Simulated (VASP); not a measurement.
# SrO (Fm-3m) in VASP: a series of runs

The runs below take SrO through single point, relaxation of cell and atoms, with LDA.

All numbers are computed with VASP 6.6.1; they aren't measurements. Logs are shortened: lines on timing, memory, paths and dates and some standing lists are left out, and cuts for length are marked.

### 1 The cell of the first run

Symmetry: Fm-3m, No. 225, cubic system. Conventional cell: a = 5.064 Å, b = 5.064 Å, c = 5.064 Å, α = 90.00°, β = 90.00°, γ = 90.00°. Sr (site symmetry m-3m) has 6 O at 2.53 Å within 3.3 Å. O (site symmetry m-3m) has 6 Sr at 2.53 Å within 3.3 Å.

### 2 Single point, LDA

Contents of INCAR:

```
PREC     = Accurate       # precision mode
ENCUT    = 600            # plane-wave cutoff, eV
EDIFF    = 1E-6           # SCF threshold, eV
ISMEAR   = 0              # smearing method
SIGMA    = 0.01           # smearing width, eV
LREAL    = F              # projectors in reciprocal space
LASPH    = T              # aspherical terms in the spheres
NELM     = 120            # most SCF steps
ALGO     = Normal         # electronic algorithm
ISIF     = 2              # what is computed and relaxed
LWAVE    = F              # write WAVECAR
LCHARG   = F              # write CHGCAR
GGA      = CA             # functional
NBANDS   = 15             # bands
GGA_COMPAT= F
```

Contents of KPOINTS:

```
Automatic mesh
0
Gamma
  8 8 8
```

Contents of POSCAR:

```
SrO
1.0
    0.0000000000      2.5322088399      2.5322088399
    2.5322088399      0.0000000000      2.5322088399
    2.5322088399      2.5322088399      0.0000000000
Sr O
1 1
Direct
    0.0000000000      0.0000000000      0.0000000000
    0.5000000000      0.5000000000      0.5000000000
```

Potentials or basis: VASP PAW LDA potentials, release 64 (Sr_sv, O).

Run with:

```sh
$ cat potpaw_LDA.64/Sr_sv/POTCAR potpaw_LDA.64/O/POTCAR > POTCAR
$ mpirun -np 1 vasp_std > vasp.out
```

OUTCAR:

```text
PREC = Accurate
   ENCUT = 600
   EDIFF = 1E-6
   ISMEAR = 0
   LREAL = F
   LASPH = T
   NELM = 120
   ISIF = 2
   GGA = CA

 ion  position               nearest neighbor table
   1  0.000  0.000  0.000-   2 2.53   2 2.53   2 2.53   2 2.53   2 2.53   2 2.53
   2  0.500  0.500  0.500-   1 2.53   1 2.53   1 2.53   1 2.53   1 2.53   1 2.53

  LATTYP: Found a face centered cubic cell.
 ALAT       =     5.0644176798

  Lattice vectors:

 A1 = (   0.0000000000,   2.5322088399,   2.5322088399)
 A2 = (   2.5322088399,   0.0000000000,   2.5322088399)
 A3 = (   2.5322088399,   2.5322088399,   0.0000000000)

Analysis of symmetry for initial positions (statically):
=====================================================================
 Subroutine PRICEL returns:
 Original cell was already a primitive cell.

 Routine SETGRP: Setting up the symmetry group for a
 face centered cubic supercell.

 Subroutine GETGRP returns: Found 48 space group operations
 (whereof 48 operations were pure point group operations)
 out of a pool of 48 trial point group operations.

The static configuration has the point symmetry O_h .

Analysis of symmetry for dynamics (positions and initial velocities):
=====================================================================
 Subroutine PRICEL returns:
 Original cell was already a primitive cell.

 Routine SETGRP: Setting up the symmetry group for a
 face centered cubic supercell.

 Subroutine GETGRP returns: Found 48 space group operations
 (whereof 48 operations were pure point group operations)
 out of a pool of 48 trial point group operations.

The dynamic configuration has the point symmetry O_h .

 Subroutine INISYM returns: Found 48 space group operations
 (whereof 48 operations are pure point group operations),
 and found     1 'primitive' translations

----------------------------------------------------------------------------------------

                                     Primitive cell

  volume of cell :      32.4735

  direct lattice vectors                    reciprocal lattice vectors
     0.000000000  2.532208840  2.532208840    -0.197456068  0.197456068  0.197456068
     2.532208840  0.000000000  2.532208840     0.197456068 -0.197456068  0.197456068
     2.532208840  2.532208840  0.000000000     0.197456068  0.197456068 -0.197456068

  length of vectors
     3.581084084  3.581084084  3.581084084     0.342003941  0.342003941  0.342003941

  position of ions in fractional coordinates (direct lattice)
     0.000000000  0.000000000  0.000000000
     0.500000000  0.500000000  0.500000000

  ion indices of the primitive-cell ions
   primitive index   ion index
                 1           1
                 2           2

----------------------------------------------------------------------------------------

 KPOINTS: Automatic mesh

Automatic generation of k-mesh.
 Grid dimensions read from file:
 generate k-points for:    8    8    8

 Generating k-lattice:

  Cartesian coordinates                     Fractional coordinates (reciprocal lattice)
    -0.024682008  0.024682008  0.024682008     0.125000000  0.000000000  0.000000000
     0.024682008 -0.024682008  0.024682008     0.000000000  0.125000000  0.000000000
     0.024682008  0.024682008 -0.024682008     0.000000000  0.000000000  0.125000000

  Length of vectors
     0.042750493  0.042750493  0.042750493

  Shift w.r.t. Gamma in fractional coordinates (k-lattice)
     0.000000000  0.000000000  0.000000000

 Subroutine IBZKPT returns following result:
 ===========================================

 Found     29 irreducible k-points:

 Following reciprocal coordinates:
            Coordinates               Weight
  0.000000  0.000000  0.000000      1.000000
  0.125000  0.000000  0.000000      8.000000
  0.250000  0.000000  0.000000      8.000000
  0.375000  0.000000  0.000000      8.000000
  0.500000  0.000000  0.000000      4.000000
  0.125000  0.125000  0.000000      6.000000
[... 16 lines left out ...]
  0.500000  0.250000  0.125000     48.000000
 -0.375000  0.250000  0.125000     24.000000
 [... further k-points ...]
   k-points           NKPTS =     29   k-points in BZ     NKDIM =     29   number of bands    NBANDS=     15
   number of dos      NEDOS =    301   number of ions     NIONS =      2
   total plane-waves  NPLWV =  27000
   dimension x,y,z NGX =    30 NGY =   30 NGZ =   30
   dimension x,y,z NGXF=    60 NGYF=   60 NGZF=   60
   ions per type =               1   1
   NGX,Y,Z   is equivalent  to a cutoff of  13.93, 13.93, 13.93 a.u.
   NGXF,Y,Z  is equivalent  to a cutoff of  27.85, 27.85, 27.85 a.u.
 SYSTEM =  unknown system
   PREC   = accura    normal or accurate (medium, high low for compatibility)
   ISTART =      0    job   : 0-new  1-cont  2-samecut
   ICHARG =      2    charge: 1-file 2-atom 10-const
   ISPIN  =      1    spin polarized calculation?
   LNONCOLLINEAR =      F non collinear calculations
   LSORBIT =      F    spin-orbit coupling
   LASPH  =      T    aspherical Exc in radial PAW
   ENCUT  =  600.0 eV  44.10 Ry    6.64 a.u.   7.15  7.15  7.15*2*pi/ulx,y,z
   NELM   =    120;   NELMIN=  2; NELMDL= -5     # of ELM steps
   EDIFF  = 0.1E-05   stopping-criterion for ELM
   LREAL  =      F    real-space projection
   EDIFFG = 0.1E-04   stopping-criterion for IOM
   NSW    =      0    number of steps for IOM
   IBRION =     -1    ionic relax: 0-MD 1-quasi-New 2-CG
   NFREE  =      0    steps in history (QN), initial steepest desc. (CG)
   ISIF   =      2    stress and relaxation
   ISYM   =      2    0-nonsym 1-usesym 2-fastsym
   POTIM  = 0.5000    time-step for ionic-motion
   TEBEG  =    0.0;   TEEND  =   0.0 temperature during run
   PSTRESS=    0.0 pullay stress
   NELECT =      16.0000    total number of electrons
   NUPDOWN=      -1.0000    fix difference up-down
   EMIN   =  10.00;   EMAX   =-10.00  energy-range for DOS
   EFERMI =   0.00;   METHOD = LEGACY
   ISMEAR =     0;   SIGMA  =   0.01  broadening in eV -4-tet -1-fermi 0-gaus
   EFERMI_NEDOS =   21; number of points for ismear=-14 and -15
   IALGO  =     38    algorithm
   IMIX   =      4    mixing-type and parameters
     AMIX     =   0.40;   BMIX     =  1.00
     AMIX_MAG =   1.60;   BMIX_MAG =  1.00
  volume/ion in A,a.u.               =      16.24       109.57
  Fermi-wavevector in a.u.,A,eV,Ry     =   1.293020  2.443454 22.747597  1.671901
  Thomas-Fermi vector in A             =   2.424692
   LORBIT       =      0    0 simple, 1 ext, 2 COOP (PROOUT), +10 PAW based schemes
   GGA     = CA    functional components
   LHFCALC =     F    Hartree Fock is set to
   AEXX    =    0.0000 exact exchange contribution
   IVDW    =     0    specifies the selected vdW correction
   LEPSILON=     F    determine dielectric tensor
   LRPA    =     F    only Hartree local field effects (RPA)
 non-spin polarized calculation
 Gauss-broadening in eV      SIGMA  =   0.01
  energy-cutoff  :      600.00
  volume of cell :       32.47
 maximum number of plane-waves:      1106
 NGX is ok and might be reduce to    30

 number of electron      15.9999999 magnetization

 Free energy of the ion-electron system (eV)
  ---------------------------------------------------
  ext. energy  EPLUGINS =         0.00000000
  ---------------------------------------------------
  free energy    TOTEN  =       -13.38876633 eV

  energy without entropy =      -13.38876633  energy(sigma->0) =      -13.38876633

 E-fermi :   1.6268     XC(G=0): -10.7432

 val. band max:        1.5700298277   @ k =   0.0000   0.0000   0.0000
 cond. band min:       4.6311921248   @ k =   0.5000   0.5000   0.0000
 fundamental gap:      3.0611622970
 Fermi energy:         1.6267786901

 k-point     1 :       0.0000    0.0000    0.0000
  band No.  band energies     occupation
      1     -30.3655      2.00000
      2     -13.2482      2.00000
      3     -12.0381      2.00000
      4     -12.0381      2.00000
      5     -12.0381      2.00000
      6       1.5700      2.00000
      7       1.5700      2.00000
      8       1.5700      2.00000
      9       5.7025      0.00000
     10       7.7687      0.00000
     11       7.7687      0.00000
     12       7.7687      0.00000
     13      10.1001      0.00000
     14      10.1001      0.00000
     15      14.2192      0.00000

 k-point     2 :       0.1250    0.0000    0.0000
  band No.  band energies     occupation
      1     -30.3400      2.00000
      2     -13.6603      2.00000
      3     -12.0523      2.00000
      4     -12.0523      2.00000
      5     -11.6849      2.00000
      6       1.0852      2.00000
      7       1.3502      2.00000
      8       1.3502      2.00000
      9       6.4279      0.00000
     10       7.6066      0.00000
     11       8.0960      0.00000
     12       8.0960      0.00000
     13      10.5461      0.00000
     14      10.5461      0.00000
     15      15.2920      0.00000

 k-point     3 :       0.2500    0.0000    0.0000
  band No.  band energies     occupation
      1     -30.2778      2.00000
      2     -14.3067      2.00000
      3     -12.0859      2.00000
      4     -12.0859      2.00000
      5     -11.1813      2.00000
      6       0.1990      2.00000
      7       0.8798      2.00000
      8       0.8798      2.00000
      9       7.5694      0.00000
     10       7.9942      0.00000
     11       8.9882      0.00000
     12       8.9882      0.00000
     13      11.6535      0.00000
     14      11.6535      0.00000
     15      17.4926      0.00000
[... 343 lines left out ...]
 k-point    23 :       0.5000    0.2500    0.1250
  band No.  band energies     occupation
      1     -30.1823      2.00000
      2     -14.5351      2.00000
      3     -12.4824      2.00000
      4     -12.2485      2.00000
      5     -11.1583      2.00000
      6      -0.0628      2.00000
      7       0.5569      2.00000
      8       1.0409      2.00000
      9       7.0951      0.00000
     10       8.9078      0.00000
     11      10.7615      0.00000
     12      10.8534      0.00000
     13      13.0337      0.00000
     14      14.0102      0.00000
     15      16.2023      0.00000

 k-point    24 :      -0.3750    0.2500    0.1250
  band No.  band energies     occupation
      1     -30.1613      2.00000
      2     -14.6136      2.00000
      3     -12.5098      2.00000
      4     -12.3153      2.00000
      5     -11.1271      2.00000
      6      -0.1091      2.00000
      7       0.6493      2.00000
      8       0.7524      2.00000
      9       7.9847      0.00000
     10       8.3528      0.00000
     11      11.2268      0.00000
     12      11.3185      0.00000
     13      13.6095      0.00000
     14      14.9099      0.00000
     15      15.2699      0.00000

 [... further k-points ...]
[... 5 lines left out ...]
  --------------------------------------------------------------------------------------
  -------------------------------------------------------------------------------------
  Total        0.1463820      0.1463820      0.1463820      0.0000000     -0.0000000      0.0000000
  in kB        7.2222024      7.2222024      7.2222024      0.0000000     -0.0000000      0.0000000
  external PRESSURE =       7.2222024 kB  Pullay stress =       0.0000000 kB

 VOLUME and BASIS-vectors are now :
 -----------------------------------------------------------------------------
  energy-cutoff  :      600.00
  volume of cell :       32.47
      direct lattice vectors                 reciprocal lattice vectors
     0.000000000  2.532208840  2.532208840    -0.197456068  0.197456068  0.197456068
     2.532208840  0.000000000  2.532208840     0.197456068 -0.197456068  0.197456068
     2.532208840  2.532208840  0.000000000     0.197456068  0.197456068 -0.197456068

 POSITION                                       TOTAL-FORCE (eV/Angst)
 -----------------------------------------------------------------------------------
      0.00000      0.00000      0.00000        -0.000000      0.000000     -0.000000
      2.53221      2.53221      2.53221         0.000000     -0.000000      0.000000
 -----------------------------------------------------------------------------------
    total drift:                                0.000000      0.000000      0.000000

  FREE ENERGIE OF THE ION-ELECTRON SYSTEM (eV)
  ---------------------------------------------------
  free  energy   TOTEN  =       -13.3887663332 eV

  energy  without entropy=      -13.3887663332  energy(sigma->0) =      -13.38876633
```

Wall time 16 s (1 thread of Intel Xeon 8481C, shared host); peak memory 0.16 GiB.

What came out:

```yaml
Free_energy: -13.3888 eV
Pressure: 0.7 GPa
Band_gap_on_the_k_mesh: 3.06 eV (least direct gap 3.11 eV)
```

A k mesh can miss the band edges.

### 3 Relaxation of cell and atoms, LDA

Contents of INCAR:

```
PREC = Accurate ; ENCUT = 600
EDIFF = 1E-7 ; ISMEAR = 0
SIGMA = 0.01 ; LREAL = False
LASPH = True ; NELM = 120
ALGO = Normal ; ISIF = 3
LWAVE = False ; LCHARG = False
IBRION = 2 ; NSW = 80
EDIFFG = -0.001 ; GGA_COMPAT = False
NELMIN = 4
```

KPOINTS is that of step 2.

Contents of POSCAR:

```
SrO
1.0
    0.0000000000      2.5323557089      2.5323557089
    2.5323557089      0.0000000000      2.5323557089
    2.5323557089      2.5323557089      0.0000000000
Sr O
1 1
Direct
    0.0000000000      0.0000000000      0.0000000000
    0.5000000000      0.5000000000      0.5000000000
```

Potentials or basis: VASP PAW LDA potentials, release 64 (Sr_sv, O).

Run with:

```sh
$ cat potpaw_LDA.64/Sr_sv/POTCAR potpaw_LDA.64/O/POTCAR > POTCAR
$ mpirun -np 1 vasp_std > vasp.out
```

OUTCAR:

```text
PREC = Accurate
   ENCUT = 600
   EDIFF = 1E-7
   ISMEAR = 0
   LREAL = False
   LASPH = True
   NELM = 120
   ISIF = 3
   IBRION = 2
   NSW = 80
   EDIFFG = -0.001
   NELMIN = 4

 ion  position               nearest neighbor table
   1  0.000  0.000  0.000-   2 2.53   2 2.53   2 2.53   2 2.53   2 2.53   2 2.53
   2  0.500  0.500  0.500-   1 2.53   1 2.53   1 2.53   1 2.53   1 2.53   1 2.53

  LATTYP: Found a face centered cubic cell.
 ALAT       =     5.0647114178

  Lattice vectors:

 A1 = (   0.0000000000,   2.5323557089,   2.5323557089)
 A2 = (   2.5323557089,   0.0000000000,   2.5323557089)
 A3 = (   2.5323557089,   2.5323557089,   0.0000000000)

Analysis of symmetry for initial positions (statically):
[... 259 lines left out ...]
 val. band max:        1.5350799887   @ k =   0.0000   0.0000   0.0000
 cond. band min:       4.6027641108   @ k =   0.5000   0.5000   0.0000
 fundamental gap:      3.0676841221
 Fermi energy:         1.6903643051

 k-point     1 :       0.0000    0.0000    0.0000
  band No.  band energies     occupation
      1     -30.4222      2.00000
      2     -13.2745      2.00000
      3     -12.1034      2.00000
      4     -12.1034      2.00000
      5     -12.1034      2.00000
      6       1.5351      2.00000
      7       1.5351      2.00000
      8       1.5351      2.00000
      9       5.6164      0.00000
     10       7.7199      0.00000
     11       7.7199      0.00000
     12       7.7199      0.00000
[... 331 lines left out ...]
 k-point    24 :      -0.3750    0.2500    0.1250
  band No.  band energies     occupation
      1     -30.2240      2.00000
      2     -14.6288      2.00000
      3     -12.5651      2.00000
      4     -12.3745      2.00000
      5     -11.1913      2.00000
      6      -0.1355      2.00000
      7       0.6205      2.00000
      8       0.7202      2.00000
      9       7.9255      0.00000
     10       8.2914      0.00000
     11      11.1325      0.00000
     12      11.2400      0.00000

 [... further k-points ...]
[... 5 lines left out ...]
  --------------------------------------------------------------------------------------
  -------------------------------------------------------------------------------------
  Total       -0.0003082     -0.0003082     -0.0003082      0.0000000      0.0000000      0.0000000
  in kB       -0.0151016     -0.0151016     -0.0151016      0.0000000      0.0000000      0.0000000
  external PRESSURE =      -0.0151016 kB  Pullay stress =       0.0000000 kB
[... 17 lines left out ...]
  FREE ENERGIE OF THE ION-ELECTRON SYSTEM (eV)
  ---------------------------------------------------
  free  energy   TOTEN  =       -13.3893036978 eV

  energy  without entropy=      -13.3893036978  energy(sigma->0) =      -13.38930370

 reached required accuracy - stopping structural energy minimisation
```

CONTCAR:

```text
SrO
   1.00000000000000
     0.0000000000000000    2.5380000009602424    2.5380000009602424
     2.5380000009602424    0.0000000000000000    2.5380000009602424
     2.5380000009602424    2.5380000009602424   -0.0000000000000000
  Sr              O
     1     1
Direct
     0.0000000000000000    0.0000000000000000    0.0000000000000000
     0.5000000000000000    0.5000000000000000    0.5000000000000000

  0.00000000E+00  0.00000000E+00  0.00000000E+00
  0.00000000E+00  0.00000000E+00  0.00000000E+00
```

It took 31 s on 1 thread of Intel Xeon 8481C, shared host; peak memory 0.16 GiB.

What came out:

* Free energy: -13.3893 eV
* Relaxed volume: 16.35 Å³/atom
* Relaxed cell: a = 3.589 Å, b = 3.589 Å, c = 3.589 Å, α = 60.00°, β = 60.00°, γ = 60.00°
* Space group after relaxing (to 0.1 Å): Fm-3m (No. 225)
* Energy gained by relaxing: 0.2 meV/atom
* Ionic steps: 3
* Pressure after relaxing: 0.0 GPa
* Band gap on the k mesh: 3.07 eV (least direct gap 3.12 eV)

Step by step:
```csv
step,energy change (eV),largest force (eV/Å),pressure (GPa),volume (Å³)
1,0.0000,0.0000,0.71,32.48
2,-0.0003,0.0000,-0.38,32.82
3,-0.0005,0.0000,0.00,32.70
```

Final structure:
```
CELL_PARAMETERS angstrom
0.00000 2.53800 2.53800
2.53800 0.00000 2.53800
2.53800 2.53800 0.00000
ATOMIC_POSITIONS crystal
Sr 0.00000 0.00000 0.00000
O 0.50000 0.50000 0.50000
```

### 4 Single point, LDA

Contents of INCAR:

```
SYSTEM = SrO
PREC = Accurate
ENCUT = 600
EDIFF = 1E-6
ISMEAR = 0
SIGMA = 0.02
LREAL = .False.
LASPH = .True.
NELM = 120
ALGO = Normal
ISIF = 2
LWAVE = .False.
LCHARG = .False.
GGA = CA
NBANDS = 15
GGA_COMPAT = .False.
```

Contents of KPOINTS:

```
Automatic mesh
0
Gamma
  6 6 6
  0 0 0
```

POSCAR is that of step 3.

Run with:

```sh
$ cat potpaw_LDA.64/Sr_sv/POTCAR potpaw_LDA.64/O/POTCAR > POTCAR
$ mpirun -np 1 vasp_std > vasp.out
```

Wall time 9.8 s (1 thread of Intel Xeon 8481C, shared host); peak memory 0.15 GiB.

Results (log left out):

- Free energy: -13.3887 eV
- Pressure: 0.7 GPa
- Band gap on the k mesh: 3.06 eV (least direct gap 3.11 eV)

Levels at points of the mesh, in eV from the valence-band top:
```
           k point  band 6  band 7  band 8  band 9  band 10  band 11
(0.00, 0.00, 0.00)    0.00    0.00    0.00    4.13     6.20     6.20
(0.50, 0.00, 0.00)   -2.33   -1.25   -1.25    6.64     8.63     9.07
(0.50, 0.50, 0.00)   -0.34   -0.05   -0.05    3.06     8.11    10.49
```

A k mesh can miss the band edges.

### 5 The runs side by side

| task | cell | k mesh | smearing | gap on the mesh (eV) | pressure (GPa) |
| --- | --- | --- | --- | --- | --- |
| single point | a = 3.581 Å, angles 60.0°, 2 atoms | 8 × 8 × 8 | gaussian 0.01 eV | 3.06 | 0.7 |
| relaxation of cell and atoms | relaxed from a = 3.581 Å, angles 60.0°, 2 atoms | 8 × 8 × 8 | gaussian 0.01 eV | 3.07 | 0.0 |
| single point | a = 3.581 Å, angles 60.0°, 2 atoms | 6 × 6 × 6 | gaussian 0.02 eV | 3.06 | 0.7 |

Alike in all rows: level LDA; potentials or basis VASP PAW LDA potentials, release 64 (Sr_sv, O); no spin polarisation; cutoff (eV) 600.

Absolute energies hang on the potentials; compare differences alone.
